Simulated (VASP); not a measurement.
A run of VASP 6.6.1 is set up as follows.

INCAR

```
PREC = Accurate
ENCUT = 520
EDIFF = 1E-8
ISMEAR = -1
SIGMA = 0.15
LREAL = False
LASPH = True
NELM = 100
ALGO = Fast
ISIF = 2
LWAVE = False
LCHARG = False
GGA = PE
IVDW = 12
IBRION = 6
NFREE = 2
POTIM = 0.015
NSW = 1
```

KPOINTS

```
Automatic mesh
0
Gamma
  18 18 6
```

POSCAR

```
Al
1.0
    2.5995415600      0.0000000000      0.0000000000
   -1.2997707800      2.2512690291      0.0000000000
    0.0000000000      0.0000000000      8.5117214211
Al
4
Direct
    0.0000000000      0.0000000000      0.0000000000
    0.3333333333      0.6666666667      0.2500000000
    0.0000000000      0.0000000000      0.5000000000
    0.6666666667      0.3333333333      0.7500000000
```

Potentials or basis: VASP PAW PBE potentials, release 64 (Al).

Run with:

```console
$ cat potpaw_PBE.64/Al/POTCAR > POTCAR
$ mpirun -np 1 vasp_std > vasp.out
```

Q: Predict the highest phonon frequency at Γ.

A: 510 cm⁻¹.

Q: Estimate the dispersion energy per atom.

A: -0.451 eV.

Phonon frequencies in cm⁻¹ (negative: imaginary):
```csv
q point,frequencies
"(0.000, 0.000, 0.000)",0 0 0 150 150 172 172 232 232 363 363 510
```

Caveat: the cell stands under pressure or tension, which shifts response properties.

Time and hardware: the PBE+D3(BJ) phonon run behind this took 14 min on one MPI rank of Intel Xeon 8259CL. The host was shared with other jobs.
